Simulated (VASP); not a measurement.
Here is a VASP 6.6.1 calculation.

POSCAR

```
CaSe
1.0
    0.0000000000      2.9378597593      2.9378597593
    2.9378597593      0.0000000000      2.9378597593
    2.9378597593      2.9378597593      0.0000000000
Ca Se
1 1
Direct
    0.0000000000      0.0000000000      0.0000000000
    0.5000000000      0.5000000000      0.5000000000
```

INCAR.step1

```
PREC = Accurate
ENCUT = 520
EDIFF = 1E-5
ISMEAR = 0
SIGMA = 0.01
LREAL = False
LASPH = True
NELM = 80
ALGO = Normal
ISIF = 2
LWAVE = True
LCHARG = False
NBANDS = 15
GGA = PE
KPAR = 2
```

The input INCAR.step2:

```
PREC = Accurate
ENCUT = 520
EDIFF = 1E-7
ISMEAR = 0
SIGMA = 0.01
LREAL = False
LASPH = True
NELM = 80
ALGO = Normal
ISIF = 2
LWAVE = False
LCHARG = False
GGA = PE
LHFCALC = True
HFSCREEN = 0.2079
PRECFOCK = Normal
NBANDS = 15
ISTART = 1
KPAR = 2
```

File KPOINTS:

```
regular mesh
0
Gamma
  6 6 6
```

Potentials or basis: VASP PAW PBE potentials, release 64 (Ca_sv, Se).

Launch:

```bash
$ cat potpaw_PBE.64/Ca_sv/POTCAR potpaw_PBE.64/Se/POTCAR > POTCAR
$ cp INCAR.step1 INCAR
$ mpirun -np 2 vasp_std > vasp.out
$ cp INCAR.step2 INCAR
$ mpirun -np 2 vasp_std > vasp.out
```

**Question.** What does it give for the pressure?

**Answer.** 1.9 GPa.

**Question.** What does it give for the band gap on the k mesh?

**Answer.** 2.93 eV (least direct gap 3.99 eV).

Caveat: the cell differs from its parent crystal (strain -1.0%); the PAW data sets were made with another functional, which shifts forces and pressure a little. A k mesh can miss the band edges.

Cost: the HSE06 single point behind this (2 atoms in its input) took 15 min of wall time on 2 MPI ranks of AMD EPYC 9R45 (Zen 5). The host was shared, so the time is rough.
